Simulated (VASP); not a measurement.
Write the native input for VASP 6.6.1 that does the following.

```yaml
Task: single point
Functional: PBE
Dispersion: D3(BJ)
Potentials_or_basis: VASP PAW PBE potentials, release 64 (Nb_sv, S, Se)
Cutoff: 400 eV
k_mesh: 15 × 15 × 1
Occupations: gaussian, width 0.1 eV
Spin: no spin polarisation
Dipole_correction: yes
Further_INCAR_settings: ALGO = Normal; EDIFF = 1e-06; NBANDS = 20; NELMDL = -8
```

The structure of NbSeS lies in POSCAR:

```
NbSeS
1.0
    3.2422742420      0.0000000000      0.0000000000
   -1.6211371210      2.8078918596      0.0000000000
    0.0000000000      0.0000000000     32.0000000000
Nb S Se
1 1 1
Direct
    0.0000000000      0.0000000000      0.5022500110
    0.3333333333      0.6666666667      0.5510644879
    0.3333333333      0.6666666667      0.4466855010
```

This cell differs from its parent crystal: biaxial strain -0.040, then relaxed in part.

The input as run:

INCAR

```
SYSTEM = NbSeS
PREC = Accurate
ENCUT = 400
EDIFF = 1E-6
ISMEAR = 0
SIGMA = 0.1
LREAL = .FALSE.
LASPH = .TRUE.
NELM = 120
ALGO = Normal
ISIF = 2
LWAVE = .FALSE.
LCHARG = .FALSE.
LDIPOL = .TRUE.
IDIPOL = 3
DIPOL = 0.5 0.5 0.500
GGA = PE
IVDW = 12
NBANDS = 20
GGA_COMPAT = .FALSE.
NELMDL = -8
```

KPOINTS

```
Automatic mesh
0
G
  15 15 1
  0 0 0
```

Potentials or basis: VASP PAW PBE potentials, release 64 (Nb_sv, S, Se).

The run is started by

```bash
$ cat potpaw_PBE.64/Nb_sv/POTCAR potpaw_PBE.64/S/POTCAR potpaw_PBE.64/Se/POTCAR > POTCAR
$ mpirun -np 1 vasp_std > vasp.out
```

It gave:

```json
{
 "Largest force": "0.026 eV/Å",
 "Band gap on the k mesh": "zero (an odd number of electrons rules out a gap without spin polarisation)",
 "Dispersion energy per atom": "-0.345 eV"
}
```

Caveat: the cell differs from its parent crystal (biaxial strain -0.040, then relaxed in part).

Wall time 2.9 min on 1 thread of Intel(R) Xeon(R) 6975P-C (Granite Rapids), on a shared host, peak memory 0.36 GiB.
